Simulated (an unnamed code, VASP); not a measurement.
Two plane-wave programs on SnO2

File INCAR:

```
SYSTEM = SnO2
ALGO = Normal
EDIFF = 1E-6
ENCUT = 520
GGA = PE
ISIF = 2
ISMEAR = 0
LASPH = .True.
LCHARG = .False.
LREAL = .False.
LWAVE = .False.
NBANDS = 35
NELM = 60
PREC = Accurate
SIGMA = 0.05
```

Contents of KPOINTS:

```
k-points
0
Gamma
  6 6 8
  0 0 0
```

The input POSCAR:

```
SnO2
1.0
    4.8023404495      0.0000000000      0.0000000000
    0.0000000000      4.8023540414      0.0000000000
    0.0000000000      0.0000000000      3.2723147823
Sn O
2 4
Direct
    0.5000000000      0.5000000000      0.5000000000
    0.0000000000      0.0000000000      0.0000000000
    0.2992491604      0.2993070528      0.0000000000
    0.7992491604      0.2006929472      0.5000000000
    0.2007508396      0.7993070528      0.5000000000
    0.7007508396      0.7006929472      0.0000000000
```

Input for the unnamed code:

```yaml
crystal:
  lattice:
    - [4.8023404495, 0.0, 0.0]
    - [0.0, 4.8023540414, 0.0]
    - [0.0, 0.0, 3.2723147823]
  atoms:
    - { symbol: Sn, position: [0.5, 0.5, 0.5] }
    - { symbol: Sn, position: [0.0, 0.0, 0.0] }
    - { symbol: O, position: [0.2992491604, 0.2993070528, 0.0] }
    - { symbol: O, position: [0.7992491604, 0.2006929472, 0.5] }
    - { symbol: O, position: [0.2007508396, 0.7993070528, 0.5] }
    - { symbol: O, position: [0.7007508396, 0.7006929472, 0.0] }
basis:
  ecutwfc: 520.0
kpoints:
  mp_grid: { grid: [6, 6, 8] }
hamiltonian:
  xc: pbe
  pseudopotentials: { kind: paw, paw: { folder: soft_1 } }
scf:
  occupations: { method: gaussian, width: 0.05 }
output:
  forces: true
  stress: true
  eigenvalues: true
```

Alike in both runs: task single point; functional PBE; k mesh 6 × 6 × 8; occupations gaussian, width 0.05 eV; no spin polarisation.

```csv
,VASP,unnamed code
version,VASP 6.6.1,unnamed code
potentials or method,"VASP PAW PBE potentials, release 64 (Sn_d, O)","scalar-relativistic, plane waves, PAW"
plane-wave cutoff (eV),520,520
valence electrons in the cell,52,52
```

|  | VASP | unnamed code | unnamed code less VASP |
| --- | --- | --- | --- |
| gap on the k mesh at the Fermi level (eV) | 0.47 | 0.48 | +0.014 |
| least direct gap on the mesh (eV) | 0.47 | 0.48 | +0.014 |
| pressure (GPa) | -0.5 | -1.1 | -0.58 |
| traceless stress, the component that is largest in VASP (GPa) | -2.81 | -2.87 | -0.061 |
| rms of the force components (eV/Å) | 0.471 | 0.470 | -0.0011 |

Atom by atom the forces differ by 0.001 eV/Å (rms over components).

Run times:

- unnamed code: 3.1 s of wall time on 2 threads of an AMD EPYC 9R45 (Zen 5), started by `dft run input.yaml --threads 2 --pin off --max-ram 4096MiB --backend cpu --events-out ev --progress --plain --runs-dir out`.

Each time is that of a single run on a host shared with other jobs, which can slow it. A time includes anything else that the run computed. The unnamed code was a development build.
